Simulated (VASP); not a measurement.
# Ag (Im-3m) in VASP: a series of runs

Ag is run at these levels: PBEsol; tasks: single point, relaxation of cell and atoms.

All numbers are computed with VASP 6.6.1; they aren't measurements. Logs are shortened: lines on timing, memory, paths and dates and some standing lists are left out, and cuts for length are marked.

### Step 1. The cell of the first run

Symmetry: Im-3m, No. 229, cubic system. The conventional cell has a = 3.007 Å, b = 3.007 Å, c = 3.007 Å, α = 90.00°, β = 90.00°, γ = 90.00°. Ag (site symmetry m-3m) has 14 Ag at 2.60 to 3.01 Å within 3.4 Å.

This isn't the form of Ag at room conditions, which is fcc.

### Step 2. Single point, PBEsol

The input, INCAR:

```
SYSTEM = Ag
PREC     = Accurate       ! precision mode
ENCUT    = 500            ! plane-wave cutoff, eV
EDIFF    = 1E-6           ! SCF threshold, eV
ISMEAR   = -1             ! smearing method
SIGMA    = 0.1            ! smearing width, eV
LREAL    = .FALSE.        ! projectors in reciprocal space
LASPH    = .TRUE.         ! aspherical terms in the spheres
NELM     = 120            ! most SCF steps
ALGO     = Normal         ! electronic algorithm
ISIF     = 2              ! what is computed and relaxed
LWAVE    = .FALSE.        ! write WAVECAR
LCHARG   = .FALSE.        ! write CHGCAR
GGA      = PS             ! functional
NBANDS   = 12             ! bands
GGA_COMPAT= .FALSE.
```

The input, KPOINTS:

```
Automatic mesh
0
G
  18 18 18
  0 0 0
```

The input, POSCAR:

```
Ag
1.0
   -1.5033855895      1.5033855895      1.5033855895
    1.5033855895     -1.5033855895      1.5033855895
    1.5033855895      1.5033855895     -1.5033855895
Ag
1
Direct
    0.0000000000      0.0000000000      0.0000000000
```

Potentials or basis: VASP PAW PBE potentials, release 64 (Ag).

Command:

```
$ cat potpaw_PBE.64/Ag/POTCAR > POTCAR
$ mpirun -np 1 vasp_std > vasp.out
```

OUTCAR:

```text
SYSTEM = Ag
   PREC = Accurate
   ENCUT = 500
   EDIFF = 1E-6
   ISMEAR = -1
   LREAL = .FALSE.
   LASPH = .TRUE.
   NELM = 120
   ISIF = 2
   GGA = PS

 ion  position               nearest neighbor table
   1  0.000  0.000  0.000-

  LATTYP: Found a body centered cubic cell.
 ALAT       =     3.0067711790

  Lattice vectors:

 A1 = (  -1.5033855895,   1.5033855895,   1.5033855895)
 A2 = (   1.5033855895,  -1.5033855895,   1.5033855895)
 A3 = (   1.5033855895,   1.5033855895,  -1.5033855895)

Analysis of symmetry for initial positions (statically):
=====================================================================
 Subroutine PRICEL returns:
 Original cell was already a primitive cell.

 Routine SETGRP: Setting up the symmetry group for a
 body centered cubic supercell.

 Subroutine GETGRP returns: Found 48 space group operations
 (whereof 48 operations were pure point group operations)
 out of a pool of 48 trial point group operations.

The static configuration has the point symmetry O_h .

Analysis of symmetry for dynamics (positions and initial velocities):
=====================================================================
 Subroutine PRICEL returns:
 Original cell was already a primitive cell.

 Routine SETGRP: Setting up the symmetry group for a
 body centered cubic supercell.

 Subroutine GETGRP returns: Found 48 space group operations
 (whereof 48 operations were pure point group operations)
 out of a pool of 48 trial point group operations.

The dynamic configuration has the point symmetry O_h .

 Subroutine INISYM returns: Found 48 space group operations
 (whereof 48 operations are pure point group operations),
 and found     1 'primitive' translations

----------------------------------------------------------------------------------------

                                     Primitive cell

  volume of cell :      13.5916

  direct lattice vectors                    reciprocal lattice vectors
    -1.503385589  1.503385589  1.503385589     0.000000000  0.332582674  0.332582674
     1.503385589 -1.503385589  1.503385589     0.332582674  0.000000000  0.332582674
     1.503385589  1.503385589 -1.503385589     0.332582674  0.332582674  0.000000000

  length of vectors
     2.603940224  2.603940224  2.603940224     0.470342929  0.470342929  0.470342929

  position of ions in fractional coordinates (direct lattice)
     0.000000000  0.000000000  0.000000000

  ion indices of the primitive-cell ions
   primitive index   ion index
                 1           1

----------------------------------------------------------------------------------------

 KPOINTS: Automatic mesh

Automatic generation of k-mesh.
 Grid dimensions read from file:
 generate k-points for:   18   18   18

 Generating k-lattice:

  Cartesian coordinates                     Fractional coordinates (reciprocal lattice)
     0.000000000  0.018476815  0.018476815     0.055555556  0.000000000  0.000000000
     0.018476815  0.000000000  0.018476815     0.000000000  0.055555556  0.000000000
     0.018476815  0.018476815  0.000000000     0.000000000  0.000000000  0.055555556

  Length of vectors
     0.026130163  0.026130163  0.026130163

  Shift w.r.t. Gamma in fractional coordinates (k-lattice)
     0.000000000  0.000000000  0.000000000

 Subroutine IBZKPT returns following result:
 ===========================================

 Found    195 irreducible k-points:

 Following reciprocal coordinates:
            Coordinates               Weight
  0.000000  0.000000  0.000000      1.000000
  0.055556  0.000000  0.000000     12.000000
  0.111111  0.000000  0.000000     12.000000
  0.166667  0.000000  0.000000     12.000000
  0.222222  0.000000  0.000000     12.000000
  0.277778  0.000000  0.000000     12.000000
[... 16 lines left out ...]
  0.333333  0.111111  0.000000     48.000000
  0.388889  0.111111  0.000000     48.000000
 [... further k-points ...]
   k-points           NKPTS =    195   k-points in BZ     NKDIM =    195   number of bands    NBANDS=     12
   number of dos      NEDOS =    301   number of ions     NIONS =      1
   total plane-waves  NPLWV =   8000
   dimension x,y,z NGX =    20 NGY =   20 NGZ =   20
   dimension x,y,z NGXF=    40 NGYF=   40 NGZF=   40
   ions per type =               1
   NGX,Y,Z   is equivalent  to a cutoff of  12.77, 12.77, 12.77 a.u.
   NGXF,Y,Z  is equivalent  to a cutoff of  25.54, 25.54, 25.54 a.u.
 SYSTEM =  Ag
   PREC   = accura    normal or accurate (medium, high low for compatibility)
   ISTART =      0    job   : 0-new  1-cont  2-samecut
   ICHARG =      2    charge: 1-file 2-atom 10-const
   ISPIN  =      1    spin polarized calculation?
   LNONCOLLINEAR =      F non collinear calculations
   LSORBIT =      F    spin-orbit coupling
   LASPH  =      T    aspherical Exc in radial PAW
   ENCUT  =  500.0 eV  36.75 Ry    6.06 a.u.   4.75  4.75  4.75*2*pi/ulx,y,z
   NELM   =    120;   NELMIN=  2; NELMDL= -5     # of ELM steps
   EDIFF  = 0.1E-05   stopping-criterion for ELM
   LREAL  =      F    real-space projection
[... 7 lines left out ...]
   TEBEG  =    0.0;   TEEND  =   0.0 temperature during run
   PSTRESS=    0.0 pullay stress
   NELECT =      11.0000    total number of electrons
   NUPDOWN=      -1.0000    fix difference up-down
   EMIN   =  10.00;   EMAX   =-10.00  energy-range for DOS
   EFERMI =   0.00;   METHOD = LEGACY
   ISMEAR =    -1;   SIGMA  =   0.10  broadening in eV -4-tet -1-fermi 0-gaus
   EFERMI_NEDOS =   21; number of points for ismear=-14 and -15
   IALGO  =     38    algorithm
   IMIX   =      4    mixing-type and parameters
     AMIX     =   0.40;   BMIX     =  1.00
     AMIX_MAG =   1.60;   BMIX_MAG =  1.00
  volume/ion in A,a.u.               =      13.59        91.72
  Fermi-wavevector in a.u.,A,eV,Ry     =   1.525628  2.883019 31.668119  2.327541
  Thomas-Fermi vector in A             =   2.633772
   LORBIT       =      0    0 simple, 1 ext, 2 COOP (PROOUT), +10 PAW based schemes
   GGA     = PS    functional components
   LHFCALC =     F    Hartree Fock is set to
   AEXX    =    0.0000 exact exchange contribution
   IVDW    =     0    specifies the selected vdW correction
   LEPSILON=     F    determine dielectric tensor
   LRPA    =     F    only Hartree local field effects (RPA)
 non-spin polarized calculation
  energy-cutoff  :      500.00
  volume of cell :       13.59
 maximum number of plane-waves:       370
   NGX =  9   NGY =  9   NGZ =  9

 number of electron      11.0000005 magnetization

 Free energy of the ion-electron system (eV)
  ---------------------------------------------------
  ext. energy  EPLUGINS =         0.00000000
  ---------------------------------------------------
  free energy    TOTEN  =        -2.93293694 eV

  energy without entropy =       -2.92180413  energy(sigma->0) =       -2.92737054

 E-fermi :  11.9456     XC(G=0): -13.8189

 val. band max:       11.9252954608   @ k =  -0.2778   0.4444   0.1111
 cond. band min:      11.9748451995   @ k =   0.2778   0.1111   0.1111
 fundamental gap:      0.0495497387
 Fermi energy:        11.9456268599

 k-point     1 :       0.0000    0.0000    0.0000
  band No.  band energies     occupation
      1       2.1562      2.00000
      2       5.9025      2.00000
      3       5.9025      2.00000
      4       5.9025      2.00000
      5       7.8483      2.00000
      6       7.8483      2.00000
      7      30.3919      0.00000
      8      30.3919      0.00000
      9      30.3919      0.00000
     10      39.1035      0.00000
     11      39.1035      0.00000
     12      40.8893      0.00000

 k-point     2 :       0.0556    0.0000    0.0000
  band No.  band energies     occupation
      1       2.2802      2.00000
      2       5.8634      2.00000
      3       5.9059      2.00000
      4       5.9868      2.00000
      5       7.8026      2.00000
      6       7.8512      2.00000
      7      30.2842      0.00000
      8      30.4050      0.00000
      9      30.5317      0.00000
     10      37.8453      0.00000
     11      38.5685      0.00000
     12      40.1162      0.00000

 k-point     3 :       0.1111    0.0000    0.0000
  band No.  band energies     occupation
      1       2.6369      2.00000
      2       5.7525      2.00000
      3       5.9160      2.00000
      4       6.2348      2.00000
      5       7.6918      2.00000
      6       7.8607      2.00000
      7      29.8208      0.00000
      8      30.3367      0.00000
      9      30.9354      0.00000
     10      36.4981      0.00000
     11      37.2271      0.00000
     12      38.4480      0.00000
[... 286 lines left out ...]
 k-point    23 :       0.3333    0.1111    0.0000
  band No.  band energies     occupation
      1       4.1012      2.00000
      2       4.9401      2.00000
      3       7.2677      2.00000
      4       7.7006      2.00000
      5       8.3279      2.00000
      6      10.6772      1.99999
      7      20.2396      0.00000
      8      25.6203      0.00000
      9      28.3947      0.00000
     10      34.4130      0.00000
     11      37.9317      0.00000
     12      38.6301      0.00000

 k-point    24 :       0.3889    0.1111    0.0000
  band No.  band energies     occupation
      1       3.9850      2.00000
      2       4.8547      2.00000
      3       7.5179      2.00000
      4       7.7612      2.00000
      5       8.6228      2.00000
      6      11.8728      1.34898
      7      18.3911      0.00000
      8      25.1745      0.00000
      9      27.7569      0.00000
     10      34.8907      0.00000
     11      37.7796      0.00000
     12      38.6587      0.00000

 [... further k-points ...]

------------------------ aborting loop because EDIFF is reached ----------------------------------------

  FORCE on cell =-STRESS in cart. coord.  units (eV):
  Direction    XX          YY          ZZ          XY          YZ          ZX
  --------------------------------------------------------------------------------------
  -------------------------------------------------------------------------------------
  Total        3.6768956      3.6768956      3.6768956      0.0000000     -0.0000000     -0.0000000
  in kB      433.4317671    433.4317671    433.4317671      0.0000000     -0.0000000     -0.0000000
  external PRESSURE =     433.4317671 kB  Pullay stress =       0.0000000 kB

 VOLUME and BASIS-vectors are now :
 -----------------------------------------------------------------------------
  energy-cutoff  :      500.00
  volume of cell :       13.59
      direct lattice vectors                 reciprocal lattice vectors
    -1.503385589  1.503385589  1.503385589     0.000000000  0.332582674  0.332582674
     1.503385589 -1.503385589  1.503385589     0.332582674  0.000000000  0.332582674
     1.503385589  1.503385589 -1.503385589     0.332582674  0.332582674  0.000000000

 POSITION                                       TOTAL-FORCE (eV/Angst)
 -----------------------------------------------------------------------------------
      0.00000      0.00000      0.00000         0.000000     -0.000000      0.000000
 -----------------------------------------------------------------------------------
    total drift:                                0.000000      0.000000      0.000000

  FREE ENERGIE OF THE ION-ELECTRON SYSTEM (eV)
  ---------------------------------------------------
  free  energy   TOTEN  =        -2.9329369414 eV

  energy  without entropy=       -2.9218041340  energy(sigma->0) =       -2.92737054
```

Run time: 18 s. Hardware: 1 thread of Intel Xeon 8259CL, shared host; peak memory 0.15 GiB.

Results:

```
Free energy            : -2.9329 eV
Pressure               : 43.3 GPa
Band gap on the k mesh : zero (an odd number of electrons rules out a gap without spin polarisation)
```

Caveat: the cell stands under pressure; the PAW data sets were made with another functional, which shifts forces and pressure a little.

(Part 1 of 2 ends here.)

The gap in the log of VASP goes by the Fermi energy; the results here count the filled bands.